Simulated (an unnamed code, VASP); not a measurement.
## Ir: VASP beside the unnamed code

File INCAR:

```
SYSTEM = Ir
ALGO = Normal
EDIFF = 1E-6
EDIFFG = -0.005
ENCUT = 600
GGA = PE
IBRION = 2
ISIF = 3
ISMEAR = -1
LASPH = .True.
LCHARG = .False.
LREAL = .False.
LWAVE = .False.
NELM = 80
NSW = 100
PREC = Accurate
SIGMA = 0.03
```

KPOINTS

```
k-points
0
Gamma
  15 15 8
  0 0 0
```

File POSCAR:

```
Ir
1.0
    2.5654143566      0.0000000000      0.0000000000
   -1.2827071783      2.2217140041      0.0000000000
    0.0000000000      0.0000000000      4.1559712577
Ir
2
Direct
    0.3333333333      0.6666666667      0.2500000000
    0.6666666667      0.3333333333      0.7500000000
```

Input for the unnamed code:

```yaml
crystal:
  lattice:
    - [2.5654143566, 0.0, 0.0]
    - [-1.2827071783, 2.2217140041, 0.0]
    - [0.0, 0.0, 4.1559712577]
  atoms:
    - { symbol: Ir, position: [0.3333333333, 0.6666666667, 0.25] }
    - { symbol: Ir, position: [0.6666666667, 0.3333333333, 0.75] }
kpoints:
  mp_grid: { grid: [15, 15, 8] }
scf:
  occupations: { method: fermi_dirac, width: 0.03 }
hamiltonian:
  xc: pbe
  pseudopotentials: { kind: paw }
output:
  forces: true
  stress: true
relax:
  f_tol: 0.005
  max_steps: 80
  cell: {}
```

Alike in both runs: task relaxation of cell and atoms; functional PBE; k mesh 15 × 15 × 8; occupations fermi-dirac, width 0.03 eV; no spin polarisation.

|  | VASP | unnamed code |
| --- | --- | --- |
| version | VASP 6.6.1 | unnamed code |
| potentials or method | VASP PAW PBE potentials, release 64 (Ir) | PAW with the unnamed code's default frozen-core files, scalar-relativistic |
| plane-wave cutoff (eV) | 600 | 420 |
| valence electrons in the cell | 18 | 34 |

```tsv
	VASP	unnamed code	unnamed code less VASP
relaxed volume (Å³/atom)	14.59	14.56	-0.023
relaxed length of the cell vector where the two differ most in proportion (Å)	4.455	4.452	-0.0036
```

VASP's potentials hold 18 valence electrons a cell and the unnamed code's 34, so a difference there can come from the potentials and not from the codes.

Spin-orbit coupling is off throughout. Noted on VASP's run: the volume moved by over 15 %.

How long it took:

- unnamed code: 39 s of wall time on 1 thread of an Arm Neoverse N1, started by `dft run input.yaml --threads 1 --pin off --max-ram 2048MiB --backend cpu --events-out ev --progress --plain --runs-dir out`.

Each run was timed once on a shared host, so it is rough. The unnamed code's time covers its whole relaxation, of 8 steps. The unnamed code was a development build.
